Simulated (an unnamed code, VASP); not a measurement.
# Al3Cu: VASP beside the unnamed code

File INCAR:

```
SYSTEM = Al3Cu
  PREC = Accurate
  ENCUT = 520
  EDIFF = 1E-6
  ISMEAR = 0
  SIGMA = 0.1
  LREAL = .FALSE.
  LASPH = .TRUE.
  NELM = 80
  ALGO = Normal
  ISIF = 2
  LWAVE = .FALSE.
  LCHARG = .TRUE.
  GGA = PE
  LELF = .TRUE.
  LVHAR = .TRUE.
  NBANDS = 18
```

Contents of KPOINTS:

```
regular mesh
0
G
  6 6 6
  0 0 0
```

POSCAR

```
Al3Cu
1.0
    1.3813179000      0.7975042600      9.0227307200
   -1.3813179000      0.7975042600      9.0227307200
    0.0000000000     -1.5950085200      9.0227307200
Al Cu
3 1
Direct
    0.7500000000      0.7500000000      0.7500000000
    0.2500000000      0.2500000000      0.2500000000
    0.5000000000      0.5000000000      0.5000000000
    0.0000000000      0.0000000000      0.0000000000
```

Input for the unnamed code:

```yaml
crystal:
  lattice:
    - [1.3813179, 0.79750426, 9.02273072]
    - [-1.3813179, 0.79750426, 9.02273072]
    - [0.0, -1.59500852, 9.02273072]
  atoms:
    - { symbol: Al, position: [0.75, 0.75, 0.75] }
    - { symbol: Al, position: [0.25, 0.25, 0.25] }
    - { symbol: Al, position: [0.5, 0.5, 0.5] }
    - { symbol: Cu, position: [0.0, 0.0, 0.0] }
basis:
  ecutwfc: 420
kpoints:
  mp_grid: { grid: [6, 6, 6] }
hamiltonian:
  xc: pbe
scf:
  occupations: { method: gaussian, width: 0.1 }
  lower_state_search: "off"
output:
  forces: true
  stress: true
  eigenvalues: true
```

Alike in both runs: task single point; functional PBE; k mesh 6 × 6 × 6; occupations gaussian, width 0.1 eV; no spin polarisation.

```csv
,VASP,unnamed code
version,VASP 6.6.1,unnamed code
potentials or method,"VASP PAW PBE potentials, release 64 (Al, Cu), cutoff 520 eV","scalar-relativistic, plane waves, PAW"
valence electrons in the cell,20,28
```

VASP gave:

| Quantity | Value |
| --- | --- |
| gap on the k mesh at the Fermi level (eV) | none |
| pressure (GPa) | 1.8 |
| traceless stress, the component that is largest in VASP (GPa) | -5.62 |
| rms of the force components (eV/Å) | 0.333 |

Problem. What did the unnamed code give for the same quantities?

Solution. gap on the k mesh at the Fermi level (eV): none; pressure (GPa): 1.7; traceless stress, the component that is largest in VASP (GPa): -5.63; rms of the force components (eV/Å): 0.341.

Atom by atom the forces differ by 0.007 eV/Å (rms over components). A gap of «none» marks a metal or a gap that the smearing closes. The functional is the same, so the differences come from potentials, cutoffs and numerics. VASP's potentials hold 20 valence electrons a cell and the unnamed code's 28, so a difference there can come from the potentials and not from the codes.

The k mesh is coarse, so the values compare programs but aren't converged.

How long it took:

- unnamed code: 1.4 s of wall time on 1 thread of an Intel Xeon Platinum 8488C (Sapphire Rapids), started by `dft run input.yaml --threads 1 --pin off --max-ram 2560MiB --backend cpu --events-out ev --progress --plain --runs-dir out`.

Each run was timed once on a shared host, so it is rough. A run may also have computed things that aren't shown. The unnamed code was a development build. These times show the scale of the cost.
